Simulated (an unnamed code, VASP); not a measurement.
## CaOsC2: VASP beside the unnamed code

File INCAR:

```
PREC = Accurate ; ENCUT = 600
EDIFF = 1E-7 ; ISMEAR = 0
SIGMA = 0.1 ; LREAL = False
LASPH = True ; NELM = 60
ALGO = Normal ; ISIF = 3
LWAVE = False ; LCHARG = False
GGA = PE ; IBRION = 2
NSW = 90 ; EDIFFG = -0.04
```

KPOINTS

```
regular mesh
0
Gamma
  6 6 2
```

POSCAR

```
CaOsC2
1.0
    3.6124688200      0.0000000000      0.0000000000
   -1.8062344100      3.1284897700      0.0000000000
    0.0000000000      0.0000000000     12.6789377400
Ca Os C
2 2 4
Direct
    0.3333333300      0.6666666700      0.3951216300
    0.6666666700      0.3333333300      0.8951216300
    0.0000000000      0.0000000000      0.1568349100
    0.0000000000      0.0000000000      0.6568349100
    0.0000000000      0.0000000000      0.0000000000
    0.3333333300      0.6666666700      0.2000343100
    0.0000000000      0.0000000000      0.5000000000
    0.6666666700      0.3333333300      0.7000343100
```

Input for the unnamed code:

```yaml
crystal:
  lattice:
    - [3.61246882, 0.0, 0.0]
    - [-1.80623441, 3.12848977, 0.0]
    - [0.0, 0.0, 12.67893774]
  atoms:
    - { symbol: Ca, position: [0.33333333, 0.66666667, 0.39512163] }
    - { symbol: Ca, position: [0.66666667, 0.33333333, 0.89512163] }
    - { symbol: Os, position: [0.0, 0.0, 0.15683491] }
    - { symbol: Os, position: [0.0, 0.0, 0.65683491] }
    - { symbol: C, position: [0.0, 0.0, 0.0] }
    - { symbol: C, position: [0.33333333, 0.66666667, 0.20003431] }
    - { symbol: C, position: [0.0, 0.0, 0.5] }
    - { symbol: C, position: [0.66666667, 0.33333333, 0.70003431] }
basis:
  ecutwfc: 420
kpoints:
  mp_grid: { grid: [6, 6, 2] }
hamiltonian:
  xc: pbe
scf:
  occupations: { method: gaussian, width: 0.1 }
  lower_state_search: "off"
output:
  forces: true
  stress: true
  eigenvalues: true
relax:
  adjacent_minimum: "off"
  f_tol: 0.04
  max_steps: 70
  cell: { stress_tol: 0.4 }
```

Alike in both runs: task relaxation of cell and atoms; functional PBE; k mesh 6 × 6 × 2; occupations gaussian, width 0.1 eV; no spin polarisation.

```csv
,VASP,unnamed code
version,VASP 6.6.1,unnamed code
potentials or method,"VASP PAW PBE potentials, release 64 (Ca_sv, Os, C)","scalar-relativistic, plane waves, PAW"
plane-wave cutoff (eV),600,420
valence electrons in the cell,52,68
```

```tsv
	VASP	unnamed code	unnamed code less VASP
gap on the k mesh at the Fermi level, each at its own relaxed structure (eV)	none	none	-
relaxed volume (Å³/atom)	15.80	15.70	-0.100
relaxed length of the cell vector where the two differ most in proportion (Å)	3.430	3.423	-0.0072
```

A gap of «none» marks a metal or a gap that the smearing closes. VASP's potentials hold 52 valence electrons a cell and the unnamed code's 68, so a difference there can come from the potentials and not from the codes.

Neither program's run includes spin-orbit coupling.

Time and hardware:

- unnamed code: 77 s of wall time on 1 thread of an Intel Xeon at 2.5 GHz (Skylake/Cascade Lake), started by `dft run input.yaml --threads 1 --pin off --max-ram 2560MiB --backend cpu --events-out ev --progress --plain --runs-dir out`.

Each run was timed once on a host shared with other jobs, which can slow it. The unnamed code's time covers its whole relaxation, of 5 steps. The unnamed code was a development build.
